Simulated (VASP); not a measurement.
# MgS (I4/mmm) in VASP: notebook, part 2 of 2

VASP 6.6.1. The steps go on from the part before.

## 4. Single point, PBE (strain -0.025 along x and y, +0.050 along z)

Contents of INCAR:

```
SYSTEM = MgS
  PREC = Accurate
  ENCUT = 600
  EDIFF = 1E-6
  ISMEAR = 0
  SIGMA = 0.05
  LREAL = .False.
  LASPH = .True.
  NELM = 120
  ALGO = Normal
  ISIF = 2
  LWAVE = .False.
  LCHARG = .False.
  GGA = PE
  NBANDS = 11
  GGA_COMPAT = .False.
```

Contents of KPOINTS:

```
regular mesh
0
Gamma
  8 8 8
  0 0 0
```

Contents of POSCAR:

```
MgS
1.0
    0.0000000000      2.5366087500      2.7317325000
    2.5366087500      0.0000000000      2.7317325000
    2.5366087500      2.5366087500      0.0000000000
Mg S
1 1
Direct
    0.0000000000      0.0000000000      0.0000000000
    0.5000000000      0.5000000000      0.5000000000
```

Potentials or basis: VASP PAW PBE potentials, release 64 (Mg, S).

On the command line:

```bash
$ cat potpaw_PBE.64/Mg/POTCAR potpaw_PBE.64/S/POTCAR > POTCAR
$ mpirun -np 1 vasp_std > vasp.out
```

OUTCAR:

```text
SYSTEM = MgS
   PREC = Accurate
   ENCUT = 600
   EDIFF = 1E-6
   ISMEAR = 0
   LREAL = .False.
   LASPH = .True.
   NELM = 120
   ISIF = 2
   GGA = PE

 ion  position               nearest neighbor table
   1  0.000  0.000  0.000-   2 2.54   2 2.54   2 2.54   2 2.54   2 2.73   2 2.73
   2  0.500  0.500  0.500-   1 2.54   1 2.54   1 2.54   1 2.54   1 2.73   1 2.73

  LATTYP: Found a body centered tetragonal cell.
 ALAT       =     3.5873064967
 C/A-ratio  =     1.5229992210

  Lattice vectors:

 A1 = (  -2.5366087500,   0.0000000000,   2.7317325000)
 A2 = (   2.5366087500,   0.0000000000,   2.7317325000)
 A3 = (   0.0000000000,   2.5366087500,  -2.7317325000)

Analysis of symmetry for initial positions (statically):
=====================================================================
 Subroutine PRICEL returns:
 Original cell was already a primitive cell.

 Routine SETGRP: Setting up the symmetry group for a
 body centered tetragonal supercell.

 Subroutine GETGRP returns: Found 16 space group operations
 (whereof 16 operations were pure point group operations)
 out of a pool of 16 trial point group operations.

The static configuration has the point symmetry D_4h.

Analysis of symmetry for dynamics (positions and initial velocities):
[... 173 lines left out ...]
      5       7.4576      0.00000
      6      11.2077      0.00000
      7      11.9813      0.00000
      8      11.9813      0.00000
      9      13.5502      0.00000
     10      14.5904      0.00000
     11      15.6728      0.00000
[... 309 lines left out ...]
 k-point    24 :       0.3750   -0.0000    0.1250
  band No.  band energies     occupation
      1      -7.9259      2.00000
      2      -0.0937      2.00000
      3       2.8490      2.00000
      4       2.9152      2.00000
      5       8.9210      0.00000
      6      10.5838      0.00000
      7      11.6092      0.00000
      8      12.0260      0.00000
      9      15.0869      0.00000
     10      16.6809      0.00000
     11      16.9331      0.00000

 [... further k-points ...]

------------------------ aborting loop because EDIFF is reached ----------------------------------------

  FORCE on cell =-STRESS in cart. coord.  units (eV):
  Direction    XX          YY          ZZ          XY          YZ          ZX
  --------------------------------------------------------------------------------------
  -------------------------------------------------------------------------------------
  Total        0.9418190      0.9418190     -0.6394040      0.0000000      0.0000000      0.0000000
  in kB       42.9242679     42.9242679    -29.1414248      0.0000000      0.0000000      0.0000000
  external PRESSURE =      18.9023704 kB  Pullay stress =       0.0000000 kB

 VOLUME and BASIS-vectors are now :
 -----------------------------------------------------------------------------
  energy-cutoff  :      600.00
  volume of cell :       35.15
      direct lattice vectors                 reciprocal lattice vectors
     0.000000000  2.536608750  2.731732500    -0.197113567  0.197113567  0.183034027
     2.536608750  0.000000000  2.731732500     0.197113567 -0.197113567  0.183034027
     2.536608750  2.536608750  0.000000000     0.197113567  0.197113567 -0.183034027

 POSITION                                       TOTAL-FORCE (eV/Angst)
 -----------------------------------------------------------------------------------
      0.00000      0.00000      0.00000        -0.000000      0.000000     -0.000000
      2.53661      2.53661      2.73173         0.000000     -0.000000      0.000000
 -----------------------------------------------------------------------------------
    total drift:                               -0.000000     -0.000000      0.000000

  FREE ENERGIE OF THE ION-ELECTRON SYSTEM (eV)
  ---------------------------------------------------
  free  energy   TOTEN  =        -8.4617377469 eV

  energy  without entropy=       -8.4617377469  energy(sigma->0) =       -8.46173775
```

stdout:

```text
POSCAR found type information on POSCAR MgS
 POSCAR found :  2 types and       2 ions
 scaLAPACK will be used
 LDA part: xc-table for (Slater+PW92), standard interpolation
 POSCAR, INCAR and KPOINTS ok, starting setup
 FFT: planning ... GRIDC
 FFT: planning ... GRID_SOFT
 FFT: planning ... GRID
 WAVECAR not read
 entering main loop
```

It took 20 s on 1 thread of Intel Xeon 8259CL, shared host; peak memory 0.18 GiB.

What came out:

* Free energy: -8.4617 eV
* Pressure: 1.9 GPa
* Band gap on the k mesh: 2.53 eV (least direct gap 3.56 eV)

Levels at points of the mesh, in eV from the valence-band top:
| k point | band 2 | band 3 | band 4 | band 5 | band 6 | band 7 |
| --- | --- | --- | --- | --- | --- | --- |
| (0.00, 0.00, 0.00) | -0.26 | -0.26 | 0.00 | 3.56 | 7.31 | 8.08 |
| (0.50, 0.00, 0.00) | -5.01 | -0.88 | -0.65 | 4.31 | 6.50 | 7.15 |
| (0.50, 0.50, 0.00) | -4.41 | -1.63 | -1.63 | 2.95 | 4.40 | 11.32 |
| (0.50, 0.00, 0.50) | -4.35 | -2.27 | -1.63 | 2.53 | 4.17 | 12.07 |

Caveat: the cell differs from its parent crystal (strain -0.025 along x and y, +0.050 along z); the stress differs along the axes, from -3 to 4 GPa.

## 5. Single point, PBE (strain +0.025 along x and y, -0.025 along z)

Contents of INCAR:

```
SYSTEM = MgS
PREC = Accurate
ENCUT = 600
EDIFF = 1E-6
ISMEAR = 0
SIGMA = 0.05
LREAL = .FALSE.
LASPH = .TRUE.
NELM = 120
ALGO = Normal
ISIF = 2
LWAVE = .FALSE.
LCHARG = .FALSE.
GGA = PE
NBANDS = 11
GGA_COMPAT = .FALSE.
```

Contents of KPOINTS:

```
regular mesh
0
G
  8 8 8
  0 0 0
```

Contents of POSCAR:

```
MgS
1.0
    0.0000000000      2.6666912500      2.5366087500
    2.6666912500      0.0000000000      2.5366087500
    2.6666912500      2.6666912500      0.0000000000
Mg S
1 1
Direct
    0.0000000000      0.0000000000      0.0000000000
    0.5000000000      0.5000000000      0.5000000000
```

Potentials or basis: VASP PAW PBE potentials, release 64 (Mg, S).

On the command line:

```bash
$ cat potpaw_PBE.64/Mg/POTCAR potpaw_PBE.64/S/POTCAR > POTCAR
$ mpirun -np 1 vasp_std > vasp.out
```

OUTCAR:

```text
SYSTEM = MgS
   PREC = Accurate
   ENCUT = 600
   EDIFF = 1E-6
   ISMEAR = 0
   LREAL = .FALSE.
   LASPH = .TRUE.
   NELM = 120
   ISIF = 2
   GGA = PE

 ion  position               nearest neighbor table
   1  0.000  0.000  0.000-   2 2.54   2 2.54   2 2.67   2 2.67   2 2.67   2 2.67
   2  0.500  0.500  0.500-   1 2.54   1 2.54   1 2.67   1 2.67   1 2.67   1 2.67

  LATTYP: Found a body centered tetragonal cell.
 ALAT       =     3.7712709324
 C/A-ratio  =     1.3452275349

  Lattice vectors:

 A1 = (   0.0000000000,  -2.6666912500,  -2.5366087500)
 A2 = (   0.0000000000,   2.6666912500,  -2.5366087500)
 A3 = (   2.6666912500,   0.0000000000,   2.5366087500)

Analysis of symmetry for initial positions (statically):
=====================================================================
 Subroutine PRICEL returns:
 Original cell was already a primitive cell.

 Routine SETGRP: Setting up the symmetry group for a
 body centered tetragonal supercell.

 Subroutine GETGRP returns: Found 16 space group operations
 (whereof 16 operations were pure point group operations)
 out of a pool of 16 trial point group operations.

The static configuration has the point symmetry D_4h.

Analysis of symmetry for dynamics (positions and initial velocities):
=====================================================================
 Subroutine PRICEL returns:
 Original cell was already a primitive cell.

 Routine SETGRP: Setting up the symmetry group for a
 body centered tetragonal supercell.

 Subroutine GETGRP returns: Found 16 space group operations
 (whereof 16 operations were pure point group operations)
 out of a pool of 16 trial point group operations.

The dynamic configuration has the point symmetry D_4h.

 Subroutine INISYM returns: Found 16 space group operations
 (whereof 16 operations are pure point group operations),
 and found     1 'primitive' translations

----------------------------------------------------------------------------------------

                                     Primitive cell

  volume of cell :      36.0769

  direct lattice vectors                    reciprocal lattice vectors
     0.000000000  2.666691250  2.536608750    -0.187498272  0.187498272  0.197113567
     2.666691250  0.000000000  2.536608750     0.187498272 -0.187498272  0.197113567
     2.666691250  2.666691250  0.000000000     0.187498272  0.187498272 -0.197113567

  length of vectors
     3.680438313  3.680438313  3.771270932     0.330401214  0.330401214  0.330401214

  position of ions in fractional coordinates (direct lattice)
     0.000000000  0.000000000  0.000000000
     0.500000000  0.500000000  0.500000000

  ion indices of the primitive-cell ions
   primitive index   ion index
                 1           1
                 2           2

----------------------------------------------------------------------------------------

 KPOINTS: regular mesh

Automatic generation of k-mesh.
 Grid dimensions read from file:
 generate k-points for:    8    8    8

 Generating k-lattice:

  Cartesian coordinates                     Fractional coordinates (reciprocal lattice)
    -0.023437284  0.023437284  0.024639196     0.125000000  0.000000000  0.000000000
     0.023437284 -0.023437284  0.024639196     0.000000000  0.125000000  0.000000000
     0.023437284  0.023437284 -0.024639196     0.000000000  0.000000000  0.125000000

  Length of vectors
     0.041300152  0.041300152  0.041300152

  Shift w.r.t. Gamma in fractional coordinates (k-lattice)
     0.000000000  0.000000000  0.000000000

 Subroutine IBZKPT returns following result:
 ===========================================

 Found     59 irreducible k-points:

 Following reciprocal coordinates:
            Coordinates               Weight
  0.000000  0.000000  0.000000      1.000000
  0.125000  0.000000  0.000000      8.000000
  0.250000  0.000000  0.000000      8.000000
  0.375000  0.000000  0.000000      8.000000
  0.500000  0.000000  0.000000      4.000000
  0.125000  0.125000  0.000000      2.000000
[... 16 lines left out ...]
  0.250000  0.000000  0.125000     16.000000
  0.375000  0.000000  0.125000     16.000000
 [... further k-points ...]
   k-points           NKPTS =     59   k-points in BZ     NKDIM =     59   number of bands    NBANDS=     11
   number of dos      NEDOS =    301   number of ions     NIONS =      2
   total plane-waves  NPLWV =  27000
   dimension x,y,z NGX =    30 NGY =   30 NGZ =   30
   dimension x,y,z NGXF=    60 NGYF=   60 NGZF=   60
   ions per type =               1   1
   NGX,Y,Z   is equivalent  to a cutoff of  13.55, 13.55, 13.22 a.u.
   NGXF,Y,Z  is equivalent  to a cutoff of  27.10, 27.10, 26.45 a.u.
 SYSTEM =  MgS
   PREC   = accura    normal or accurate (medium, high low for compatibility)
   ISTART =      0    job   : 0-new  1-cont  2-samecut
   ICHARG =      2    charge: 1-file 2-atom 10-const
   ISPIN  =      1    spin polarized calculation?
   LNONCOLLINEAR =      F non collinear calculations
   LSORBIT =      F    spin-orbit coupling
   LASPH  =      T    aspherical Exc in radial PAW
   ENCUT  =  600.0 eV  44.10 Ry    6.64 a.u.   7.35  7.35  7.53*2*pi/ulx,y,z
   NELM   =    120;   NELMIN=  2; NELMDL= -5     # of ELM steps
   EDIFF  = 0.1E-05   stopping-criterion for ELM
   LREAL  =      F    real-space projection
[... 7 lines left out ...]
   TEBEG  =    0.0;   TEEND  =   0.0 temperature during run
   PSTRESS=    0.0 pullay stress
   NELECT =       8.0000    total number of electrons
   NUPDOWN=      -1.0000    fix difference up-down
   EMIN   =  10.00;   EMAX   =-10.00  energy-range for DOS
   EFERMI =   0.00;   METHOD = LEGACY
   ISMEAR =     0;   SIGMA  =   0.05  broadening in eV -4-tet -1-fermi 0-gaus
   EFERMI_NEDOS =   21; number of points for ismear=-14 and -15
   IALGO  =     38    algorithm
   IMIX   =      4    mixing-type and parameters
     AMIX     =   0.40;   BMIX     =  1.00
     AMIX_MAG =   1.60;   BMIX_MAG =  1.00
  volume/ion in A,a.u.               =      18.04       121.73
  Fermi-wavevector in a.u.,A,eV,Ry     =   0.990897  1.872524 13.359245  0.981877
  Thomas-Fermi vector in A             =   2.122600
   LORBIT       =      0    0 simple, 1 ext, 2 COOP (PROOUT), +10 PAW based schemes
   GGA     = PE    functional components
   LHFCALC =     F    Hartree Fock is set to
   AEXX    =    0.0000 exact exchange contribution
   IVDW    =     0    specifies the selected vdW correction
   LEPSILON=     F    determine dielectric tensor
   LRPA    =     F    only Hartree local field effects (RPA)
 non-spin polarized calculation
 Gauss-broadening in eV      SIGMA  =   0.05
  energy-cutoff  :      600.00
  volume of cell :       36.08
 maximum number of plane-waves:      1219
 NGX is ok and might be reduce to    30

 number of electron       7.9999999 magnetization

 Free energy of the ion-electron system (eV)
  ---------------------------------------------------
  ext. energy  EPLUGINS =         0.00000000
  ---------------------------------------------------
  free energy    TOTEN  =        -8.48392339 eV

  energy without entropy =       -8.48392339  energy(sigma->0) =       -8.48392339

 E-fermi :   3.8236     XC(G=0):  -9.5857

 val. band max:        3.5845895594   @ k =   0.0000   0.0000   0.0000
 cond. band min:       6.1024300219   @ k =   0.5000   0.5000   0.0000
 fundamental gap:      2.5178404625
 Fermi energy:         3.8236297619

 k-point     1 :       0.0000    0.0000    0.0000
  band No.  band energies     occupation
      1      -9.0267      2.00000
      2       3.3489      2.00000
      3       3.5846      2.00000
      4       3.5846      2.00000
      5       7.0348      0.00000
      6      11.3258      0.00000
      7      11.3258      0.00000
      8      11.8332      0.00000
      9      13.4936      0.00000
     10      14.1446      0.00000
     11      16.0153      0.00000
[... 309 lines left out ...]
 k-point    24 :       0.3750    0.0000    0.1250
  band No.  band energies     occupation
      1      -8.0883      2.00000
      2      -0.1201      2.00000
      3       2.5927      2.00000
      4       2.7872      2.00000
      5       8.7589      0.00000
      6       9.9467      0.00000
      7      11.6033      0.00000
      8      11.8452      0.00000
      9      14.8028      0.00000
     10      16.1722      0.00000
     11      16.3323      0.00000

 [... further k-points ...]

------------------------ aborting loop because EDIFF is reached ----------------------------------------

  FORCE on cell =-STRESS in cart. coord.  units (eV):
  Direction    XX          YY          ZZ          XY          YZ          ZX
  --------------------------------------------------------------------------------------
  -------------------------------------------------------------------------------------
  Total       -0.4925904     -0.4925904      0.6324626      0.0000000      0.0000000      0.0000000
  in kB      -21.8759812    -21.8759812     28.0877176      0.0000000      0.0000000      0.0000000
  external PRESSURE =      -5.2214149 kB  Pullay stress =       0.0000000 kB

 VOLUME and BASIS-vectors are now :
 -----------------------------------------------------------------------------
  energy-cutoff  :      600.00
  volume of cell :       36.08
      direct lattice vectors                 reciprocal lattice vectors
     0.000000000  2.666691250  2.536608750    -0.187498272  0.187498272  0.197113567
     2.666691250  0.000000000  2.536608750     0.187498272 -0.187498272  0.197113567
     2.666691250  2.666691250  0.000000000     0.187498272  0.187498272 -0.197113567

 POSITION                                       TOTAL-FORCE (eV/Angst)
 -----------------------------------------------------------------------------------
      0.00000      0.00000      0.00000        -0.000000      0.000000      0.000000
      2.66669      2.66669      2.53661         0.000000     -0.000000      0.000000
 -----------------------------------------------------------------------------------
    total drift:                               -0.000000     -0.000000      0.000000

  FREE ENERGIE OF THE ION-ELECTRON SYSTEM (eV)
  ---------------------------------------------------
  free  energy   TOTEN  =        -8.4839233922 eV

  energy  without entropy=       -8.4839233922  energy(sigma->0) =       -8.48392339
```

OSZICAR:

```text
N       E                     dE             d eps       ncg     rms          rms(c)
DAV:   1     0.244944990429E+02    0.24494E+02   -0.38360E+03  1362   0.666E+02
DAV:   2    -0.725115580870E+01   -0.31746E+02   -0.29584E+02  1654   0.105E+02
DAV:   3    -0.889257410361E+01   -0.16414E+01   -0.16381E+01  1585   0.250E+01
DAV:   4    -0.890341144446E+01   -0.10837E-01   -0.10836E-01  1544   0.244E+00
DAV:   5    -0.890351197825E+01   -0.10053E-03   -0.10053E-03  1655   0.238E-01    0.432E+00
DAV:   6    -0.852520537921E+01    0.37831E+00   -0.83232E-01  1490   0.355E+00    0.336E+00
DAV:   7    -0.848431943131E+01    0.40886E-01   -0.22195E-01  1549   0.202E+00    0.225E+00
DAV:   8    -0.848426209222E+01    0.57339E-04   -0.15776E-02  1433   0.764E-01    0.102E+00
DAV:   9    -0.848391130478E+01    0.35079E-03   -0.93831E-04  1505   0.174E-01    0.356E-01
DAV:  10    -0.848392717787E+01   -0.15873E-04   -0.26715E-04  1534   0.750E-02    0.469E-02
DAV:  11    -0.848392338873E+01    0.37891E-05   -0.21842E-05  1541   0.205E-02    0.180E-02
DAV:  12    -0.848392339225E+01   -0.35140E-08   -0.95188E-07  1257   0.607E-03
   1 F= -.84839234E+01 E0= -.84839234E+01  d E =-.130580E-13
```

Wall time 24 s (1 thread of Intel Xeon 8259CL, shared host); peak memory 0.18 GiB.

What came out:

```
Free energy            : -8.4839 eV
Pressure               : -0.5 GPa
Band gap on the k mesh : 2.52 eV (least direct gap 3.45 eV)
```

Caveat: the cell differs from its parent crystal (strain +0.025 along x and y, -0.025 along z). A k mesh can miss the band edges.

## 6. Single point, PBE (strain +0.050 along x and y, -0.050 along z)

Contents of INCAR:

```
ALGO     = Normal         # electronic algorithm
EDIFF    = 1E-6           # SCF threshold, eV
ENCUT    = 600            # plane-wave cutoff, eV
GGA      = PE             # functional
GGA_COMPAT= F            
ISIF     = 2              # what is computed and relaxed
ISMEAR   = 0              # smearing method
LASPH    = T              # aspherical terms in the spheres
LCHARG   = F              # write CHGCAR
LREAL    = F              # projectors in reciprocal space
LWAVE    = F              # write WAVECAR
NBANDS   = 11             # bands
NELM     = 120            # most SCF steps
PREC     = Accurate       # precision mode
SIGMA    = 0.05           # smearing width, eV
```

Contents of KPOINTS:

```
k-points
0
Gamma
  8 8 8
```

Contents of POSCAR:

```
MgS
1.0
    0.0000000000      2.7317325000      2.4715675000
    2.7317325000      0.0000000000      2.4715675000
    2.7317325000      2.7317325000      0.0000000000
Mg S
1 1
Direct
    0.0000000000      0.0000000000      0.0000000000
    0.5000000000      0.5000000000      0.5000000000
```

Potentials or basis: VASP PAW PBE potentials, release 64 (Mg, S).

On the command line:

```bash
$ cat potpaw_PBE.64/Mg/POTCAR potpaw_PBE.64/S/POTCAR > POTCAR
$ mpirun -np 1 vasp_std > vasp.out
```

Run time: 29 s. Hardware: 1 thread of Intel Xeon 8259CL, shared host; peak memory 0.19 GiB.

The run converged. Its results:

```
Free energy            : -8.4236 eV
Pressure               : -0.9 GPa
Band gap on the k mesh : 2.35 eV (least direct gap 3.22 eV)
```

Stress tensor (GPa, compression positive):
```
-4.18  0.00  0.00
 0.00 -4.18  0.00
 0.00  0.00  5.63
```

Levels at points of the mesh, in eV from the valence-band top:
```
           k point  band 2  band 3  band 4  band 5  band 6  band 7
(0.00, 0.00, 0.00)   -0.49    0.00    0.00    3.22    7.56    7.56
(0.50, 0.00, 0.00)   -4.75   -0.82   -0.61    4.24    6.22    7.45
(0.50, 0.50, 0.00)   -4.02   -2.00   -2.00    2.35    4.16   12.07
(0.50, 0.00, 0.50)   -4.14   -2.00   -1.17    2.76    4.56   11.02
```

Caveat: the cell differs from its parent crystal (strain +0.050 along x and y, -0.050 along z); the stress differs along the axes, from -4 to 6 GPa. A k mesh can miss the band edges.

## 7. The runs side by side

| cell | gap on the mesh (eV) | pressure (GPa) |
| --- | --- | --- |
| a = 3.636, b = 3.636, c = 3.495 Å, angles 61.3, 61.3, 57.5°, 2 atoms | 2.67 | 9.1 |
| a = 3.588, b = 3.588, c = 3.679 Å, angles 59.2, 59.2, 61.7°, 2 atoms | 2.65 | 5.8 |
| a = 3.728, b = 3.728, c = 3.587 Å, angles 61.2, 61.2, 57.5°, 2 atoms | 2.53 | 1.9 |
| a = 3.680, b = 3.680, c = 3.771 Å, angles 59.2, 59.2, 61.6°, 2 atoms | 2.52 | -0.5 |
| a = 3.684, b = 3.684, c = 3.863 Å, angles 58.4, 58.4, 63.2°, 2 atoms | 2.35 | -0.9 |

Alike in all rows: task single point; level PBE; potentials or basis VASP PAW PBE potentials, release 64 (Mg, S); no spin polarisation; k mesh 8 × 8 × 8; cutoff (eV) 600; smearing gaussian 0.05 eV.

Caveats: the stress differs along the axes, from 2 to 13 GPa (at least some runs); the stress differs along the axes, from 3 to 11 GPa (at least some runs); the stress differs along the axes, from -3 to 4 GPa (at least some runs); the stress differs along the axes, from -4 to 6 GPa (at least some runs).

Absolute energies hang on the potentials; compare differences alone.
